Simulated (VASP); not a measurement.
# FeBrCl in VASP: single point with r2SCAN

Aim: the single point of FeBrCl with r2SCAN.

Everything below comes from runs of VASP 6.6.1. Logs are shortened: lines on timing, memory, paths and dates and some standing lists are left out, and cuts for length are marked.

### Step 1. The cell of the first run

The cell holds a slab with vacuum, 3 atoms: a = 3.404 Å, b = 3.404 Å, c = 29.954 Å, α = 90.00°, β = 90.00°, γ = 120.00°.

### Step 2. Single point, r2SCAN

Input file POSCAR:

```
FeBrCl
1.0
    3.4042395057      0.0000000000      0.0000000000
   -1.7021197529      2.9481578925      0.0000000000
    0.0000000000      0.0000000000     29.9544944800
Fe Cl Br
1 1 1
Direct
    0.3333333333      0.6666666667      0.2967887115
    0.6666666667      0.3333333333      0.3518122616
    0.6666666667      0.3333333333      0.2527662664
```

Input file INCAR.step1:

```
SYSTEM = FeBrCl
  ALGO = Normal
  DIPOL = 0.5 0.5 0.300
  EDIFF = 1E-5
  ENCUT = 560
  GGA = PE
  GGA_COMPAT = .False.
  IDIPOL = 3
  ISMEAR = -1
  LASPH = .True.
  LCHARG = .False.
  LDIPOL = .True.
  LREAL = .False.
  LWAVE = .True.
  NBANDS = 22
  NELM = 120
  NELMDL = -8
  PREC = Accurate
  SIGMA = 0.02
```

Input file INCAR.step2:

```
SYSTEM = FeBrCl
  ALGO = Normal
  DIPOL = 0.5 0.5 0.300
  EDIFF = 1E-6
  ENCUT = 560
  GGA_COMPAT = .False.
  IDIPOL = 3
  ISIF = 2
  ISMEAR = -1
  ISTART = 1
  LASPH = .True.
  LCHARG = .False.
  LDIPOL = .True.
  LMIXTAU = .True.
  LREAL = .False.
  LWAVE = .False.
  METAGGA = R2SCAN
  NBANDS = 22
  NELM = 120
  PREC = Accurate
  SIGMA = 0.02
```

Input file KPOINTS:

```
k-points
0
Gamma
  12 12 1
  0 0 0
```

Potentials or basis: VASP PAW PBE potentials, release 64 (Fe_sv, Cl, Br).

Started as:

```sh
$ cat potpaw_PBE.64/Fe_sv/POTCAR potpaw_PBE.64/Cl/POTCAR potpaw_PBE.64/Br/POTCAR > POTCAR
$ cp INCAR.step1 INCAR
$ mpirun -np 1 vasp_std > vasp.out
$ cp INCAR.step2 INCAR
$ mpirun -np 1 vasp_std > vasp.out
```

OUTCAR:

```text
SYSTEM = FeBrCl
   EDIFF = 1E-6
   ENCUT = 560
   ISIF = 2
   ISMEAR = -1
   ISTART = 1
   LASPH = .True.
   LREAL = .False.
   METAGGA = R2SCAN
   NELM = 120
   PREC = Accurate

 ion  position               nearest neighbor table
   1  0.333  0.667  0.297-   3 2.37   3 2.37   3 2.37   2 2.57   2 2.57   2 2.57
   2  0.667  0.333  0.352-   1 2.57   1 2.57   1 2.57
   3  0.667  0.333  0.253-   1 2.37   1 2.37   1 2.37

  LATTYP: Found a hexagonal cell.
 ALAT       =     3.4042395057
 C/A-ratio  =     8.7991736274

  Lattice vectors:

 A1 = (   3.4042395057,   0.0000000000,   0.0000000000)
 A2 = (  -1.7021197529,   2.9481578925,   0.0000000000)
 A3 = (   0.0000000000,   0.0000000000,  29.9544944800)

Analysis of symmetry for initial positions (statically):
=====================================================================
 Subroutine PRICEL returns:
 Original cell was already a primitive cell.

 Routine SETGRP: Setting up the symmetry group for a
 hexagonal supercell.

 Subroutine GETGRP returns: Found  6 space group operations
 (whereof  6 operations were pure point group operations)
 out of a pool of 24 trial point group operations.

The static configuration has the point symmetry C_3v.

Analysis of symmetry for dynamics (positions and initial velocities):
=====================================================================
 Subroutine PRICEL returns:
 Original cell was already a primitive cell.

 Routine SETGRP: Setting up the symmetry group for a
 hexagonal supercell.

 Subroutine GETGRP returns: Found  6 space group operations
 (whereof  6 operations were pure point group operations)
 out of a pool of 24 trial point group operations.

The dynamic configuration has the point symmetry C_3v.

 Subroutine INISYM returns: Found  6 space group operations
 (whereof  6 operations are pure point group operations),
 and found     1 'primitive' translations

----------------------------------------------------------------------------------------

                                     Primitive cell

  volume of cell :     300.6304

  direct lattice vectors                    reciprocal lattice vectors
     3.404239506  0.000000000  0.000000000     0.293751365  0.169597429  0.000000000
    -1.702119753  2.948157892  0.000000000     0.000000000  0.339194859  0.000000000
     0.000000000  0.000000000 29.954494480     0.000000000  0.000000000  0.033383972

  length of vectors
     3.404239506  3.404239506 29.954494480     0.339194859  0.339194859  0.033383972

  position of ions in fractional coordinates (direct lattice)
     0.333333333  0.666666667  0.296788711
     0.666666667  0.333333333  0.351812262
     0.666666667  0.333333333  0.252766266

  ion indices of the primitive-cell ions
   primitive index   ion index
                 1           1
                 2           2
                 3           3

----------------------------------------------------------------------------------------

 KPOINTS: k-points

Automatic generation of k-mesh.
 Grid dimensions read from file:
 generate k-points for:   12   12    1

 Generating k-lattice:

  Cartesian coordinates                     Fractional coordinates (reciprocal lattice)
     0.024479280  0.014133119  0.000000000     0.083333333  0.000000000  0.000000000
     0.000000000  0.028266238  0.000000000     0.000000000  0.083333333  0.000000000
     0.000000000  0.000000000  0.033383972     0.000000000  0.000000000  1.000000000

  Length of vectors
     0.028266238  0.028266238  0.033383972

  Shift w.r.t. Gamma in fractional coordinates (k-lattice)
     0.000000000  0.000000000  0.000000000

 Subroutine IBZKPT returns following result:
 ===========================================

 Found     19 irreducible k-points:

 Following reciprocal coordinates:
            Coordinates               Weight
  0.000000  0.000000  0.000000      1.000000
  0.083333 -0.000000  0.000000      6.000000
  0.166667 -0.000000  0.000000      6.000000
  0.250000  0.000000  0.000000      6.000000
  0.333333  0.000000  0.000000      6.000000
  0.416667  0.000000  0.000000      6.000000
[... 11 lines left out ...]
  0.333333  0.250000  0.000000     12.000000
  0.333333  0.333333  0.000000      2.000000
   k-points           NKPTS =     19   k-points in BZ     NKDIM =     19   number of bands    NBANDS=     22
   number of dos      NEDOS =    301   number of ions     NIONS =      3
   total plane-waves  NPLWV = 188160
   dimension x,y,z NGX =    28 NGY =   28 NGZ =  240
   dimension x,y,z NGXF=    56 NGYF=   56 NGZF=  480
   ions per type =               1   1   1
   NGX,Y,Z   is equivalent  to a cutoff of  13.67, 13.67, 13.32 a.u.
   NGXF,Y,Z  is equivalent  to a cutoff of  27.35, 27.35, 26.64 a.u.
 SYSTEM =  FeBrCl
   PREC   = accura    normal or accurate (medium, high low for compatibility)
   ISTART =      1    job   : 0-new  1-cont  2-samecut
   ICHARG =      0    charge: 1-file 2-atom 10-const
   ISPIN  =      1    spin polarized calculation?
   LNONCOLLINEAR =      F non collinear calculations
   LSORBIT =      F    spin-orbit coupling
   LASPH  =      T    aspherical Exc in radial PAW
   ENCUT  =  560.0 eV  41.16 Ry    6.42 a.u.   6.57  6.57 57.80*2*pi/ulx,y,z
   NELM   =    120;   NELMIN=  2; NELMDL=  0     # of ELM steps
   EDIFF  = 0.1E-05   stopping-criterion for ELM
   LREAL  =      F    real-space projection
   EDIFFG = 0.1E-04   stopping-criterion for IOM
   NSW    =      0    number of steps for IOM
   IBRION =     -1    ionic relax: 0-MD 1-quasi-New 2-CG
   NFREE  =      0    steps in history (QN), initial steepest desc. (CG)
   ISIF   =      2    stress and relaxation
   ISYM   =      2    0-nonsym 1-usesym 2-fastsym
   POTIM  = 0.5000    time-step for ionic-motion
   TEBEG  =    0.0;   TEEND  =   0.0 temperature during run
   PSTRESS=    0.0 pullay stress
   NELECT =      30.0000    total number of electrons
   NUPDOWN=      -1.0000    fix difference up-down
   EMIN   =  10.00;   EMAX   =-10.00  energy-range for DOS
   EFERMI =   0.00;   METHOD = LEGACY
   ISMEAR =    -1;   SIGMA  =   0.02  broadening in eV -4-tet -1-fermi 0-gaus
   EFERMI_NEDOS =   21; number of points for ismear=-14 and -15
   IALGO  =     38    algorithm
   IMIX   =      4    mixing-type and parameters
     AMIX     =   0.40;   BMIX     =  1.00
     AMIX_MAG =   1.60;   BMIX_MAG =  1.00
  volume/ion in A,a.u.               =     100.21       676.25
  Fermi-wavevector in a.u.,A,eV,Ry     =   0.759342  1.434949  7.845131  0.576601
  Thomas-Fermi vector in A             =   1.858116
   LORBIT       =      0    0 simple, 1 ext, 2 COOP (PROOUT), +10 PAW based schemes
   METAGGA = R2SCAN    functional components
   LHFCALC =     F    Hartree Fock is set to
   AEXX    =    0.0000 exact exchange contribution
   IVDW    =     0    specifies the selected vdW correction
   LEPSILON=     F    determine dielectric tensor
   LRPA    =     F    only Hartree local field effects (RPA)
 non-spin polarized calculation
  energy-cutoff  :      560.00
  volume of cell :      300.63
 maximum number of plane-waves:      9187
 NGX is ok and might be reduce to    28
   NGX = 13   NGY = 13   NGZ =115

 number of electron      29.9999997 magnetization

 dipolmoment           0.000000      0.000000      0.141165 electrons x Angstroem

 Free energy of the ion-electron system (eV)
  ---------------------------------------------------
  ext. energy  EPLUGINS =         0.00000000
  ---------------------------------------------------
  free energy    TOTEN  =       -33.55217102 eV

  energy without entropy =      -33.55217101  energy(sigma->0) =      -33.55217101

 E-fermi :  -3.0818     XC(G=0):  -2.2854

 val. band max:       -3.3886273839   @ k =   0.3333   0.3333   0.0000
 cond. band min:      -2.7328165861   @ k =   0.1667   0.0833   0.0000
 fundamental gap:      0.6558107978
 Fermi energy:        -3.0817946335

 k-point     1 :       0.0000    0.0000    0.0000
  band No.  band energies     occupation
      1     -93.1747      2.00000
      2     -58.2990      2.00000
      3     -57.8182      2.00000
      4     -57.8182      2.00000
      5     -21.6227      2.00000
      6     -19.2899      2.00000
[... 14 lines left out ...]
     21       2.1603      0.00000
     22       3.1040      0.00000

 k-point     2 :       0.0833   -0.0000    0.0000
  band No.  band energies     occupation
      1     -93.1747      2.00000
      2     -58.2987      2.00000
      3     -57.8190      2.00000
      4     -57.8184      2.00000
      5     -21.5681      2.00000
      6     -19.2506      2.00000
[... 14 lines left out ...]
     21       2.2860      0.00000
     22       3.2831      0.00000

 k-point     3 :       0.1667   -0.0000    0.0000
  band No.  band energies     occupation
      1     -93.1746      2.00000
      2     -58.2983      2.00000
      3     -57.8210      2.00000
      4     -57.8188      2.00000
      5     -21.4137      2.00000
      6     -19.1404      2.00000
[... 14 lines left out ...]
     21       2.6415      0.00000
     22       3.6399      0.00000

 k-point     4 :       0.2500    0.0000    0.0000
  band No.  band energies     occupation
      1     -93.1744      2.00000
      2     -58.2979      2.00000
      3     -57.8240      2.00000
      4     -57.8194      2.00000
      5     -21.1890      2.00000
      6     -18.9823      2.00000
[... 14 lines left out ...]
     21       3.0261      0.00000
     22       3.5347      0.00000

 k-point     5 :       0.3333    0.0000    0.0000
  band No.  band energies     occupation
      1     -93.1742      2.00000
      2     -58.2974      2.00000
      3     -57.8270      2.00000
      4     -57.8201      2.00000
      5     -20.9454      2.00000
      6     -18.8143      2.00000
[... 292 lines left out ...]
 k-point    17 :       0.2500    0.2500    0.0000
  band No.  band energies     occupation
      1     -93.1740      2.00000
      2     -58.2968      2.00000
      3     -57.8278      2.00000
      4     -57.8232      2.00000
      5     -20.6868      2.00000
      6     -18.6380      2.00000
[... 14 lines left out ...]
     21       4.3419      0.00000
     22       5.0806      0.00000

 k-point    18 :       0.3333    0.2500    0.0000
  band No.  band energies     occupation
      1     -93.1739      2.00000
      2     -58.2967      2.00000
      3     -57.8280      2.00000
      4     -57.8243      2.00000
      5     -20.5861      2.00000
      6     -18.5705      2.00000
[... 14 lines left out ...]
     21       5.3834      0.00000
     22       5.5306      0.00000

 k-point    19 :       0.3333    0.3333    0.0000
  band No.  band energies     occupation
      1     -93.1739      2.00000
      2     -58.2965      2.00000
      3     -57.8273      2.00000
      4     -57.8253      2.00000
      5     -20.5496      2.00000
      6     -18.5458      2.00000
[... 14 lines left out ...]
     21       5.8772      0.00000
     22       5.9995      0.00000

------------------------ aborting loop because EDIFF is reached ----------------------------------------

 vacuum level on the upper side and lower side of the slab       (xc-potential included)         1.251        -1.253

  FORCE on cell =-STRESS in cart. coord.  units (eV):
  Direction    XX          YY          ZZ          XY          YZ          ZX
  --------------------------------------------------------------------------------------
  -------------------------------------------------------------------------------------
  Total       -0.3691094     -0.3691094     -0.3849433      0.0000000     -0.0000000     -0.0000000
  in kB       -1.9671292     -1.9671292     -2.0515141      0.0000000     -0.0000000     -0.0000000
  external PRESSURE =      -1.9952575 kB  Pullay stress =       0.0000000 kB

 VOLUME and BASIS-vectors are now :
 -----------------------------------------------------------------------------
  energy-cutoff  :      560.00
  volume of cell :      300.63
      direct lattice vectors                 reciprocal lattice vectors
     3.404239506  0.000000000  0.000000000     0.293751365  0.169597429  0.000000000
    -1.702119753  2.948157892  0.000000000     0.000000000  0.339194859  0.000000000
     0.000000000  0.000000000 29.954494480     0.000000000  0.000000000  0.033383972

 POSITION                                       TOTAL-FORCE (eV/Angst)
 -----------------------------------------------------------------------------------
     -0.00000      1.96544      8.89016         0.000000     -0.000000      0.003221
      1.70212      0.98272     10.53836        -0.000000      0.000000     -0.022990
      1.70212      0.98272      7.57149        -0.000000      0.000000      0.019769
 -----------------------------------------------------------------------------------
    total drift:                               -0.000004      0.000002     -0.007319

  FREE ENERGIE OF THE ION-ELECTRON SYSTEM (eV)
  ---------------------------------------------------
  free  energy   TOTEN  =       -33.5521710154 eV

  energy  without entropy=      -33.5521710099  energy(sigma->0) =      -33.55217101

 vacuum level on the upper side and lower side of the slab         3.318         0.772
```

It took 31 min on 1 thread of Intel Xeon Platinum 8259CL at 2.50GHz (Skylake/Cascade Lake), shared host; peak memory 0.59 GiB.

What came out:

| Property | Result |
| --- | --- |
| Free energy | -33.5522 eV |
| Largest force | 0.023 eV/Å |
| Band gap on the k mesh | 0.66 eV (least direct gap 0.74 eV) |

Forces in eV/Å, atoms in the order of the input:
```
Fe   0.000  0.000  0.003
Cl   0.000  0.000 -0.023
Br   0.000  0.000  0.020
```

Levels at points of the mesh, in eV from the valence-band top:
```csv
k point,band 13,band 14,band 15,band 16,band 17,band 18
"(0.00, 0.00, 0.00)",-1.18,-0.19,-0.19,0.97,0.97,3.75
"(0.50, 0.00, 0.00)",-1.51,-0.44,-0.31,0.93,1.11,4.59
```

Caveat: the PAW data sets were made with another functional, which shifts forces and pressure a little; the run has no spin polarisation. Spin polarisation is off, so any magnetic state and its effect on volume and gap are missing.
